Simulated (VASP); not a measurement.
# Cu (P6_3/mmc) in VASP: single point with PBE

Aim: the single point of Cu with PBE.

Everything below comes from runs of VASP 6.6.1. Logs are shortened: lines on timing, memory, paths and dates and some standing lists are left out, and cuts for length are marked.

**1. The cell of the first run**

It takes space group P6_3/mmc (No. 194, hexagonal). The conventional cell has a = 2.562 Å, b = 2.562 Å, c = 4.212 Å, α = 90.00°, β = 90.00°, γ = 120.00°. Cu (site symmetry -6m2) has 12 Cu at 2.56 to 2.57 Å within 3.4 Å.

This isn't the form of Cu at room conditions, which is fcc.

**2. Single point, PBE**

INCAR reads:

```
SYSTEM = Cu
  PREC = Accurate
  ENCUT = 520
  EDIFF = 1E-6
  ISMEAR = 0
  SIGMA = 0.1
  LREAL = .FALSE.
  LASPH = .TRUE.
  NELM = 100
  ALGO = Fast
  ISIF = 2
  LWAVE = .FALSE.
  LCHARG = .FALSE.
  GGA = PE
  NBANDS = 42
```

KPOINTS reads:

```
Automatic mesh
0
G
  8 12 12
  0 0 0
```

POSCAR reads:

```
Cu
1.0
    0.0000000000      0.0000000000      4.2123674716
    0.0000000000      4.4368581730      0.0000000000
   -3.8424318908     -2.2184290865      0.0000000000
Cu
6
Direct
    0.2500000000      0.6666666667      0.6666666667
    0.2500000000      0.3333333333      1.0000000000
    0.2500000000      1.0000000000      0.3333333333
    0.7500000000      0.3333333333      0.3333333333
    0.7500000000      1.0000000000      0.6666666667
    0.7500000000      0.6666666667      1.0000000000
```

Potentials or basis: VASP PAW PBE potentials, release 64 (Cu).

The run is started by

```console
cat potpaw_PBE.64/Cu/POTCAR > POTCAR
mpirun -np 1 vasp_std > vasp.out
```

OUTCAR:

```text
SYSTEM = Cu
   PREC = Accurate
   ENCUT = 520
   EDIFF = 1E-6
   ISMEAR = 0
   LREAL = .FALSE.
   LASPH = .TRUE.
   NELM = 100
   ISIF = 2
   GGA = PE

 ion  position               nearest neighbor table
   1  0.250  0.667  0.667-   3 2.56   2 2.56   2 2.56   3 2.56   3 2.56   2 2.56   6 2.57   6 2.57
                             5 2.57   5 2.57   4 2.57   4 2.57
   2  0.250  0.333  0.000-   3 2.56   1 2.56   3 2.56   1 2.56   3 2.56   1 2.56   4 2.57   5 2.57
                             4 2.57   5 2.57   6 2.57   6 2.57
   3  0.250  0.000  0.333-   1 2.56   2 2.56   2 2.56   1 2.56   1 2.56   2 2.56   6 2.57   6 2.57
                             4 2.57   4 2.57   5 2.57   5 2.57
   4  0.750  0.333  0.333-   5 2.56   6 2.56   6 2.56   5 2.56   5 2.56   6 2.56   2 2.57   2 2.57
                             3 2.57   3 2.57   1 2.57   1 2.57
   5  0.750  0.000  0.667-   4 2.56   6 2.56   6 2.56   6 2.56   4 2.56   4 2.56   2 2.57   2 2.57
                             1 2.57   1 2.57   3 2.57   3 2.57
   6  0.750  0.667  0.000-   4 2.56   5 2.56   5 2.56   4 2.56   5 2.56   4 2.56   1 2.57   3 2.57
                             1 2.57   3 2.57   2 2.57   2 2.57

  LATTYP: Found a hexagonal cell.
 ALAT       =     4.4368581730
 C/A-ratio  =     0.9494032280

  Lattice vectors:

 A1 = (   0.0000000000,   4.4368581730,   0.0000000000)
 A2 = (  -3.8424318908,  -2.2184290865,   0.0000000000)
 A3 = (   0.0000000000,   0.0000000000,   4.2123674716)

Analysis of symmetry for initial positions (statically):
=====================================================================
 Subroutine PRICEL returns following result:

  LATTYP: Found a hexagonal cell.
 ALAT       =     2.5616212603
 C/A-ratio  =     1.6444146279

  Lattice vectors:

 A1 = (   1.2808106305,  -2.2184290861,   0.0000000000)
 A2 = (   1.2808106301,   2.2184290863,   0.0000000000)
 A3 = (   0.0000000000,   0.0000000000,   4.2123674716)

   3 primitive cells build up your supercell.

 Routine SETGRP: Setting up the symmetry group for a
 hexagonal supercell.

 Subroutine GETGRP returns: Found 24 space group operations
 (whereof 12 operations were pure point group operations)
 out of a pool of 24 trial point group operations.

The static configuration has the point symmetry D_3d.
 The point group associated with its full space group is D_6h.

Analysis of symmetry for dynamics (positions and initial velocities):
=====================================================================
 Subroutine PRICEL returns following result:

  LATTYP: Found a hexagonal cell.
 ALAT       =     2.5616212603
 C/A-ratio  =     1.6444146279

  Lattice vectors:

 A1 = (   1.2808106305,  -2.2184290861,   0.0000000000)
 A2 = (   1.2808106301,   2.2184290863,   0.0000000000)
 A3 = (   0.0000000000,   0.0000000000,   4.2123674716)

   3 primitive cells build up your supercell.

 Routine SETGRP: Setting up the symmetry group for a
 hexagonal supercell.

 Subroutine GETGRP returns: Found 24 space group operations
 (whereof 12 operations were pure point group operations)
 out of a pool of 24 trial point group operations.

The dynamic configuration has the point symmetry D_3d.
 The point group associated with its full space group is D_6h.

 Subroutine INISYM returns: Found 24 space group operations
 (whereof 12 operations are pure point group operations),
 and found     3 'primitive' translations

----------------------------------------------------------------------------------------

                                     Primitive cell

  volume of cell :      23.9379

  direct lattice vectors                    reciprocal lattice vectors
     1.280810631 -2.218429086  0.000000000     0.390377772 -0.225384712  0.000000000
     1.280810630  2.218429086  0.000000000     0.390377772  0.225384712  0.000000000
     0.000000000  0.000000000  4.212367472     0.000000000  0.000000000  0.237396193

  length of vectors
     2.561621260  2.561621260  4.212367472     0.450769423  0.450769423  0.237396193

  position of ions in fractional coordinates (direct lattice)
     0.666666667  0.333333333  0.250000000
     0.333333333  0.666666667  0.750000000

  ion indices of the primitive-cell ions
   primitive index   ion index
                 1           1
                 2           6

----------------------------------------------------------------------------------------

 KPOINTS: Automatic mesh

Automatic generation of k-mesh.
 Grid dimensions read from file:
 generate k-points for:    8   12   12

 Generating k-lattice:

  Cartesian coordinates                     Fractional coordinates (reciprocal lattice)
     0.000000000  0.000000000  0.029674524     0.125000000  0.000000000  0.000000000
    -0.010843827  0.018782059  0.000000000     0.000000000  0.083333333  0.000000000
    -0.021687654  0.000000000  0.000000000     0.000000000  0.000000000  0.083333333

  Length of vectors
     0.029674524  0.021687654  0.021687654

  Shift w.r.t. Gamma in fractional coordinates (k-lattice)
     0.000000000  0.000000000  0.000000000

 Subroutine IBZKPT returns following result:
 ===========================================

 Found     95 irreducible k-points:

 Following reciprocal coordinates:
            Coordinates               Weight
  0.000000  0.000000  0.000000      1.000000
  0.125000  0.000000  0.000000      2.000000
  0.250000  0.000000  0.000000      2.000000
  0.375000  0.000000  0.000000      2.000000
  0.500000  0.000000  0.000000      1.000000
  0.000000  0.083333 -0.000000      6.000000
[... 16 lines left out ...]
  0.250000  0.333333  0.000000     12.000000
  0.375000  0.333333  0.000000     12.000000
 [... further k-points ...]
   k-points           NKPTS =     95   k-points in BZ     NKDIM =     95   number of bands    NBANDS=     42
   number of dos      NEDOS =    301   number of ions     NIONS =      6
   total plane-waves  NPLWV =  41472
   dimension x,y,z NGX =    32 NGY =   36 NGZ =   36
   dimension x,y,z NGXF=    64 NGYF=   72 NGZF=   72
   ions per type =               6
   NGX,Y,Z   is equivalent  to a cutoff of  12.63, 13.49, 13.49 a.u.
   NGXF,Y,Z  is equivalent  to a cutoff of  25.26, 26.98, 26.98 a.u.
 SYSTEM =  Cu
   PREC   = accura    normal or accurate (medium, high low for compatibility)
   ISTART =      0    job   : 0-new  1-cont  2-samecut
   ICHARG =      2    charge: 1-file 2-atom 10-const
   ISPIN  =      1    spin polarized calculation?
   LNONCOLLINEAR =      F non collinear calculations
   LSORBIT =      F    spin-orbit coupling
   LASPH  =      T    aspherical Exc in radial PAW
   ENCUT  =  520.0 eV  38.22 Ry    6.18 a.u.   7.83  8.25  8.25*2*pi/ulx,y,z
   NELM   =    100;   NELMIN=  2; NELMDL= -5     # of ELM steps
   EDIFF  = 0.1E-05   stopping-criterion for ELM
   LREAL  =      F    real-space projection
   EDIFFG = 0.1E-04   stopping-criterion for IOM
   NSW    =      0    number of steps for IOM
   IBRION =     -1    ionic relax: 0-MD 1-quasi-New 2-CG
   NFREE  =      0    steps in history (QN), initial steepest desc. (CG)
   ISIF   =      2    stress and relaxation
   ISYM   =      2    0-nonsym 1-usesym 2-fastsym
   POTIM  = 0.5000    time-step for ionic-motion
   TEBEG  =    0.0;   TEEND  =   0.0 temperature during run
   PSTRESS=    0.0 pullay stress
   NELECT =      66.0000    total number of electrons
   NUPDOWN=      -1.0000    fix difference up-down
   EMIN   =  10.00;   EMAX   =-10.00  energy-range for DOS
   EFERMI =   0.00;   METHOD = LEGACY
   ISMEAR =     0;   SIGMA  =   0.10  broadening in eV -4-tet -1-fermi 0-gaus
   EFERMI_NEDOS =   21; number of points for ismear=-14 and -15
   IALGO  =     68    algorithm
   IMIX   =      4    mixing-type and parameters
     AMIX     =   0.40;   BMIX     =  1.00
     AMIX_MAG =   1.60;   BMIX_MAG =  1.00
  volume/ion in A,a.u.               =      11.97        80.77
  Fermi-wavevector in a.u.,A,eV,Ry     =   1.591672  3.007823 34.469254  2.533419
  Thomas-Fermi vector in A             =   2.690176
   LORBIT       =      0    0 simple, 1 ext, 2 COOP (PROOUT), +10 PAW based schemes
   GGA     = PE    functional components
   LHFCALC =     F    Hartree Fock is set to
   AEXX    =    0.0000 exact exchange contribution
   IVDW    =     0    specifies the selected vdW correction
   LEPSILON=     F    determine dielectric tensor
   LRPA    =     F    only Hartree local field effects (RPA)
 non-spin polarized calculation
 RMM-DIIS sequential band-by-band and
 Gauss-broadening in eV      SIGMA  =   0.10
  energy-cutoff  :      520.00
  volume of cell :       71.81
 maximum number of plane-waves:      1956
 NGX is ok and might be reduce to    32
   NGX = 15   NGY = 17   NGZ = 17

 number of electron      65.9999954 magnetization

 Free energy of the ion-electron system (eV)
  ---------------------------------------------------
  ext. energy  EPLUGINS =         0.00000000
  ---------------------------------------------------
  free energy    TOTEN  =       -22.32691713 eV

  energy without entropy =      -22.32037796  energy(sigma->0) =      -22.32364755

 E-fermi :   7.4044     XC(G=0): -12.6479

 val. band max:        7.3883364804   @ k =   0.1250   0.5000   0.0000
 cond. band min:       7.4272407614   @ k =   0.3750   0.5000   0.0000
 fundamental gap:      0.0389042811
 Fermi energy:         7.4043571153

 k-point     1 :       0.0000    0.0000    0.0000
  band No.  band energies     occupation
      1      -1.8288      2.00000
      2       2.4031      2.00000
      3       3.3374      2.00000
      4       3.3374      2.00000
      5       3.4564      2.00000
      6       3.4564      2.00000
[... 34 lines left out ...]
     41      17.5674      0.00000
     42      18.2057      0.00000

 k-point     2 :       0.1250    0.0000    0.0000
  band No.  band energies     occupation
      1      -1.6893      2.00000
      2       2.3137      2.00000
      3       3.3708      2.00000
      4       3.3708      2.00000
      5       3.4733      2.00000
      6       3.4733      2.00000
[... 34 lines left out ...]
     41      16.7617      0.00000
     42      17.1027      0.00000

 k-point     3 :       0.2500    0.0000    0.0000
  band No.  band energies     occupation
      1      -1.2765      2.00000
      2       1.9506      2.00000
      3       3.4623      2.00000
      4       3.4623      2.00000
      5       3.5151      2.00000
      6       3.5151      2.00000
[... 34 lines left out ...]
     41      15.4109      0.00000
     42      15.6961      0.00000

 k-point     4 :       0.3750    0.0000    0.0000
  band No.  band energies     occupation
      1      -0.6115      2.00000
      2       1.1968      2.00000
      3       3.5589      2.00000
      4       3.5589      2.00000
      5       3.5589      2.00000
      6       3.5589      2.00000
[... 844 lines left out ...]
     41      15.3334      0.00000
     42      15.8841      0.00000

 k-point    23 :       0.2500    0.3333    0.0000
  band No.  band energies     occupation
      1      -0.1492      2.00000
      2       2.4049      2.00000
      3       2.6855      2.00000
      4       2.7143      2.00000
      5       3.0853      2.00000
      6       3.2539      2.00000
[... 34 lines left out ...]
     41      15.7731      0.00000
     42      17.5986      0.00000

 k-point    24 :       0.3750    0.3333    0.0000
  band No.  band energies     occupation
      1       0.4664      2.00000
      2       2.0861      2.00000
      3       2.6454      2.00000
      4       2.7016      2.00000
      5       2.9729      2.00000
      6       3.1056      2.00000
[... 34 lines left out ...]
     41      17.6229      0.00000
     42      18.1655      0.00000

 [... further k-points ...]

------------------------ aborting loop because EDIFF is reached ----------------------------------------

  FORCE on cell =-STRESS in cart. coord.  units (eV):
  Direction    XX          YY          ZZ          XY          YZ          ZX
  --------------------------------------------------------------------------------------
  -------------------------------------------------------------------------------------
  Total        0.3364863      0.3364863      0.3199327     -0.0000000      0.0000000      0.0000000
  in kB        7.5070618      7.5070618      7.1377475     -0.0000000      0.0000000      0.0000000
  external PRESSURE =       7.3839570 kB  Pullay stress =       0.0000000 kB

 VOLUME and BASIS-vectors are now :
 -----------------------------------------------------------------------------
  energy-cutoff  :      520.00
  volume of cell :       71.81
      direct lattice vectors                 reciprocal lattice vectors
     0.000000000  0.000000000  4.212367472     0.000000000  0.000000000  0.237396193
     0.000000000  4.436858173  0.000000000    -0.130125924  0.225384712  0.000000000
    -3.842431891 -2.218429087  0.000000000    -0.260251848  0.000000000  0.000000000

 POSITION                                       TOTAL-FORCE (eV/Angst)
 -----------------------------------------------------------------------------------
     -2.56162      1.47895      1.05309        -0.000000     -0.000000     -0.000000
      0.00000      1.47895      1.05309        -0.000000     -0.000000      0.000000
     -1.28081     -0.73948      1.05309        -0.000000     -0.000000      0.000000
     -1.28081      0.73948      3.15928         0.000000     -0.000000     -0.000000
     -2.56162     -1.47895      3.15928        -0.000000      0.000000     -0.000000
      0.00000      2.95791      3.15928         0.000000      0.000000     -0.000000
 -----------------------------------------------------------------------------------
    total drift:                               -0.000000      0.000000      0.000000

  FREE ENERGIE OF THE ION-ELECTRON SYSTEM (eV)
  ---------------------------------------------------
  free  energy   TOTEN  =       -22.3269171347 eV

  energy  without entropy=      -22.3203779617  energy(sigma->0) =      -22.32364755
```

Run time: 2.7 min. Hardware: 1 thread of Intel Xeon Platinum 8488C (Sapphire Rapids), shared host; peak memory 0.33 GiB.

What came out:

```yaml
Free_energy: -22.3269 eV
Pressure: 0.7 GPa
Band_gap_on_the_k_mesh: zero (bands 33 and 34 overlap by 5.32 eV)
```

The gap in the log of VASP goes by the Fermi energy; the results here count the filled bands.